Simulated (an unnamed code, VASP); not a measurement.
# Hf2Si in VASP and in the unnamed code

```
CELL_PARAMETERS angstrom
-3.27535 3.27535 2.58282
3.27535 -3.27535 2.58282
3.27535 3.27535 -2.58282
ATOMIC_POSITIONS crystal
Hf 0.84351 0.65649 0.50000
Hf 0.34351 0.84351 0.18703
Hf 0.15649 0.34351 0.50000
Hf 0.65649 0.15649 0.81297
Si 0.75000 0.75000 0.00000
Si 0.25000 0.25000 0.00000
```

Alike in both runs: task single point; functional PBEsol; k mesh 10 × 10 × 10; occupations fermi-dirac, width 0.5 eV; no spin polarisation.

|  | VASP | unnamed code |
| --- | --- | --- |
| version | VASP 6.6.1 | unnamed code |
| potentials or method | VASP PAW PBE potentials, release 64 (Hf_pv, Si) | scalar-relativistic, plane waves, PAW |
| plane-wave cutoff (eV) | 520 | 420 |
| valence electrons in the cell | 48 | 112 |

```tsv
	VASP	unnamed code	unnamed code less VASP
gap on the k mesh at the Fermi level (eV)	none	none	-
pressure (GPa)	-0.7	-0.5	+0.17
traceless stress, the component that is largest in VASP (GPa)	1.62	1.65	+0.028
rms of the force components (eV/Å)	0.205	0.209	+0.0039
```

VASP's potentials were made for PBE, not for PBEsol. Atom by atom the forces differ by 0.004 eV/Å (rms over components). A gap of «none» marks a metal or a gap that the smearing closes. VASP's potentials hold 48 valence electrons a cell and the unnamed code's 112, so a difference there can come from the potentials and not from the codes.

Neither program's run includes spin-orbit coupling.

Cost of the runs:

- unnamed code: 75 s of wall time on 1 thread of an Intel Xeon at 2.7 GHz, started by `dft run input.yaml --threads 1 --pin off --max-ram 2560MiB --backend cpu --events-out ev --progress --plain --runs-dir out`.

Each time is that of a single run on a host shared with other jobs, which can slow it. A run may also have computed things that aren't shown. The unnamed code was a development build. These times show the scale of the cost.
